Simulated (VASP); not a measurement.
Set up this calculation in VASP 6.6.1, as the native input.

| Item | Value |
| --- | --- |
| Task | single point |
| Functional | PBE |
| Potentials or basis | VASP PAW PBE potentials, release 64 (Ru_pv, C) |
| Cutoff | 600 eV |
| k mesh | 5 × 5 × 3 |
| Occupations | gaussian, width 0.2 eV |
| Spin | no spin polarisation |
| Dipole correction | no |
| Further INCAR settings | ALGO = Normal; EDIFF = 1e-06; NBANDS = 33 |

The structure of Ru2C5 lies in POSCAR:

```
Ru2C5
1.0
    3.9837869614      0.0000000000      0.0000000000
   -1.9918934807      3.4500607118      0.0000000000
    0.0000000000      0.0000000000      7.9502162442
Ru C
2 5
Direct
    0.0000000000      0.0000000000      0.0000000000
    0.0000000000      0.0000000000      0.5000000000
    0.0000000000      0.0000000000      0.2308968228
    0.0000000000      0.0000000000      0.7691031772
    0.5000000000      0.0000000000      0.5000000000
    0.0000000000      0.5000000000      0.5000000000
    0.5000000000      0.5000000000      0.5000000000
```

The cell was generated, and may not be a known phase.

These files were run (other wordings do the same):

INCAR

```
PREC     = Accurate       # precision mode
ENCUT    = 600            # plane-wave cutoff, eV
EDIFF    = 1E-6           # SCF threshold, eV
ISMEAR   = 0              # smearing method
SIGMA    = 0.2            # smearing width, eV
LREAL    = False          # projectors in reciprocal space
LASPH    = True           # aspherical terms in the spheres
NELM     = 120            # most SCF steps
ALGO     = Normal         # electronic algorithm
ISIF     = 2              # what is computed and relaxed
LWAVE    = False          # write WAVECAR
LCHARG   = True           # write CHGCAR
GGA      = PE             # functional
LELF     = True           # ELF
LVHAR    = True         
NBANDS   = 33             # bands
GGA_COMPAT= False
```

KPOINTS

```
Automatic mesh
0
Gamma
  5 5 3
```

Potentials or basis: VASP PAW PBE potentials, release 64 (Ru_pv, C).

Launch:

```sh
$ cat potpaw_PBE.64/Ru_pv/POTCAR potpaw_PBE.64/C/POTCAR > POTCAR
$ mpirun -np 1 vasp_std > vasp.out
```

It gave:

```json
{
 "Pressure": "0.0 GPa",
 "Largest force": "0.004 eV/Å",
 "Band gap on the k mesh": "zero (bands 24 and 25 overlap by 0.30 eV)"
}
```

Caveat: the k points lie up to 0.36 Å⁻¹ apart.

Run time: 38 s on 1 thread of Intel Xeon 8481C, on a shared host, peak memory 0.25 GiB.
